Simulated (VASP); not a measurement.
A run of VASP 6.6.1:

POSCAR

```
C
1.0
    0.0000000000      1.7977680897      1.7977680897
    1.7977680897      0.0000000000      1.7977680897
    1.7977680897      1.7977680897      0.0000000000
C
2
Direct
    0.0000000000      0.0000000000      0.0000000000
    0.2500000000      0.2500000000      0.2500000000
```

Contents of INCAR.step1:

```
SYSTEM = C
PREC = Accurate
ENCUT = 660
ISMEAR = 0
SIGMA = 0.02
LREAL = .FALSE.
LASPH = .TRUE.
NELM = 200
ISPIN = 2
MAGMOM = 2 -2
NBANDS = 15
GGA = PE
ALGO = Normal
EDIFF = 1E-5
LWAVE = .TRUE.
LCHARG = .FALSE.
GGA_COMPAT = .FALSE.
```

The input INCAR.step2:

```
SYSTEM = C
PREC = Accurate
ENCUT = 660
EDIFF = 1E-6
ISMEAR = 0
SIGMA = 0.02
LREAL = .FALSE.
LASPH = .TRUE.
NELM = 200
ALGO = Normal
ISIF = 2
LWAVE = .FALSE.
LCHARG = .FALSE.
ISPIN = 2
MAGMOM = 2 -2
LORBIT = 11
METAGGA = R2SCAN
LMIXTAU = .TRUE.
NBANDS = 15
ISTART = 1
GGA_COMPAT = .FALSE.
```

File KPOINTS:

```
Automatic mesh
0
G
  12 12 12
  0 0 0
```

Potentials or basis: VASP PAW PBE potentials, release 64 (C).

Command:

```sh
$ cat potpaw_PBE.64/C/POTCAR > POTCAR
$ cp INCAR.step1 INCAR
$ mpirun -np 1 vasp_std > vasp.out
$ cp INCAR.step2 INCAR
$ mpirun -np 1 vasp_std > vasp.out
```

Hardware: 1 thread of Intel Xeon 8481C, with other jobs on the host.

Problem. Estimate the wall time of this run.

Solution. It took 94 s on 1 thread of Intel Xeon 8481C, on a shared host, peak memory 0.16 GiB. Counts: k points 72.
